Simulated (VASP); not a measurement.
## Ga4SbAs3: single point with PBE

Crystal: Ga4SbAs3.

```
CELL_PARAMETERS angstrom
5.87781 0.00000 0.00000
0.00000 5.87781 0.00000
0.00000 0.00000 5.87781
ATOMIC_POSITIONS crystal
Ga 0.24197 0.75803 0.75803
Ga 0.24197 0.24197 0.24197
Ga 0.75803 0.75803 0.24197
Ga 0.75803 0.24197 0.75803
Sb 0.50000 0.50000 0.50000
As 0.00000 0.50000 0.00000
As 0.00000 0.00000 0.50000
As 0.50000 0.00000 0.00000
```

```json
{
  "Program": "VASP 6.6.1",
  "Task": "single point",
  "Functional": "PBE",
  "Potentials or basis": "VASP PAW PBE potentials, release 64 (Ga_d, Sb, As)",
  "Cutoff": "520 eV",
  "k mesh": "4 × 4 × 4",
  "Occupations": "gaussian, width 0.1 eV",
  "Spin": "no spin polarisation",
  "Dipole correction": "no",
  "Further INCAR settings": "ALGO = Normal; EDIFF = 1e-07; NBANDS = 46"
}
```

```
Pressure               : -0.1 GPa
Largest force          : 0.025 eV/Å
Band gap on the k mesh : zero (filled and empty bands touch)
```

Forces in eV/Å, atoms in the order of the input:
```
Ga  -0.014  0.014  0.014
Ga  -0.014 -0.014 -0.014
Ga   0.014  0.014 -0.014
Ga   0.014 -0.014  0.014
Sb   0.000  0.000  0.000
As   0.000  0.000  0.000
As   0.000  0.000  0.000
As   0.000  0.000  0.000
```

Levels at points of the mesh, in eV from the Fermi level:
```csv
k point,band 32,band 33,band 34,band 35,band 36,band 37,band 38,band 39,band 40,band 41
"(0.00, 0.00, 0.00)",-2.49,-2.49,-0.25,-0.03,-0.03,-0.03,1.39,1.39,1.39,1.48
"(0.50, 0.00, 0.00)",-3.05,-1.82,-1.82,-1.40,-1.40,1.62,1.81,2.64,3.08,4.00
"(0.50, 0.50, 0.00)",-3.03,-1.52,-1.31,-0.98,-0.98,2.09,2.09,2.42,2.63,4.79
"(0.50, 0.50, 0.50)",-1.26,-1.26,-0.78,-0.78,-0.78,0.40,0.40,0.40,1.28,4.23
```

Wall time 61 s on 1 thread of Intel(R) Xeon(R) 6975P-C (Granite Rapids), with other jobs on the host, peak memory 0.37 GiB.

Caveat: semilocal functionals underestimate gaps, and a narrow one can read as zero; spin-orbit coupling is left out, which moves the levels of the heavy elements.
